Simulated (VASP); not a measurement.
Wanted: the native input for a VASP 6.6.1 run.

* Task: single point
* Functional: PBEsol
* Potentials or basis: VASP PAW PBE potentials, release 64 (Ti_sv, Co)
* Cutoff: 550 eV
* k mesh: 10 × 10 × 10
* Occupations: gaussian, width 0.1 eV
* Spin: no spin polarisation
* Dipole correction: no
* Second try: not_converged
* Further INCAR settings: ALGO = All; EDIFF = 1e-06; NBANDS = 42

The structure of Ti2Co lies in POSCAR:

```
Ti2Co
1.0
    0.0000000000      3.3195214520      3.3195214520
    3.3195214520      0.0000000000      3.3195214520
    3.3195214520      3.3195214520      0.0000000000
Ti Co
4 2
Direct
    0.1250000000      0.1250000000      0.1250000000
    0.6250000000      0.1250000000      0.1250000000
    0.1250000000      0.1250000000      0.6250000000
    0.1250000000      0.6250000000      0.1250000000
    0.5000000000      0.5000000000      0.5000000000
    0.7500000000      0.7500000000      0.7500000000
```

The input as run:

INCAR

```
ALGO = All ; EDIFF = 1E-6
ENCUT = 550 ; GGA = PS
GGA_COMPAT = False ; ISEARCH = 1
ISIF = 2 ; ISMEAR = 0
KPAR = 4 ; LASPH = True
LCHARG = True ; LREAL = False
LVHAR = True ; LWAVE = False
NBANDS = 42 ; NELM = 300
PREC = Accurate ; SIGMA = 0.1
```

KPOINTS

```
k-points
0
Gamma
  10 10 10
```

Potentials or basis: VASP PAW PBE potentials, release 64 (Ti_sv, Co).

Run with:

```bash
$ cat potpaw_PBE.64/Ti_sv/POTCAR potpaw_PBE.64/Co/POTCAR > POTCAR
$ mpirun -np 4 vasp_std > vasp.out
```

It gave:

- Pressure: 23.8 GPa
- Band gap on the k mesh: zero (bands 33 and 34 overlap by 0.70 eV)

Caveat: the cell stands under pressure; the PAW data sets were made with another functional, which shifts forces and pressure a little; the run has no spin polarisation.

Run time: 120 s on 4 MPI ranks on Intel(R) Xeon(R) Platinum 8259CL CPU @ 2.50GHz (Skylake/Cascade Lake), on a shared host, peak memory 0.41 GiB a rank.
